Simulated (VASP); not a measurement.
Write the native input for VASP 6.6.1 that does the following.

| Property | Result |
| --- | --- |
| Task | single point |
| Functional | PBE |
| Potentials or basis | VASP PAW PBE potentials, release 64 (Be, O, Cd) |
| Cutoff | 600 eV |
| k mesh | 8 × 8 × 6 |
| Occupations | fermi-dirac, width 0.02 eV |
| Spin | no spin polarisation |
| Dipole correction | no |
| Further INCAR settings | ALGO = Normal; EDIFF = 1e-06; NBANDS = 21 |

The structure of BeCdO2 lies in POSCAR:

```
BeCdO2
1.0
    3.1433069937      0.0000000000      0.0000000000
    0.0000000000      3.1433069937      0.0000000000
    0.0000000000      0.0000000000      4.5464523523
Be O Cd
1 2 1
Direct
    0.0000000000      0.0000000000      0.0000000000
    0.0000000000      0.5000000000      0.1687808397
    0.5000000000      0.0000000000      0.8312191603
    0.5000000000      0.5000000000      0.5000000000
```

This cell differs from its parent crystal: epitaxial xy strain +5.4%.

One way to write it, as run:

INCAR

```
SYSTEM = BeCdO2
PREC = Accurate
ENCUT = 600
EDIFF = 1E-6
ISMEAR = -1
SIGMA = 0.02
LREAL = .FALSE.
LASPH = .TRUE.
NELM = 120
ALGO = Normal
ISIF = 2
LWAVE = .FALSE.
LCHARG = .FALSE.
GGA = PE
NBANDS = 21
GGA_COMPAT = .FALSE.
```

KPOINTS

```
regular mesh
0
G
  8 8 6
  0 0 0
```

Potentials or basis: VASP PAW PBE potentials, release 64 (Be, O, Cd).

Run with:

```bash
$ cat potpaw_PBE.64/Be/POTCAR potpaw_PBE.64/O/POTCAR potpaw_PBE.64/Cd/POTCAR > POTCAR
$ mpirun -np 1 vasp_std > vasp.out
```

It gave:

```json
{
 "Pressure": "0.2 GPa",
 "Largest force": "0.279 eV/Å",
 "Band gap on the k mesh": "1.00 eV"
}
```

Caveat: the cell differs from its parent crystal (epitaxial xy strain +5.4%); the stress differs along the axes, from -3 to 6 GPa.

Run time: 78 s on 1 thread of Intel(R) Xeon(R) Processor (Emerald Rapids) (shared host), peak memory 0.22 GiB.
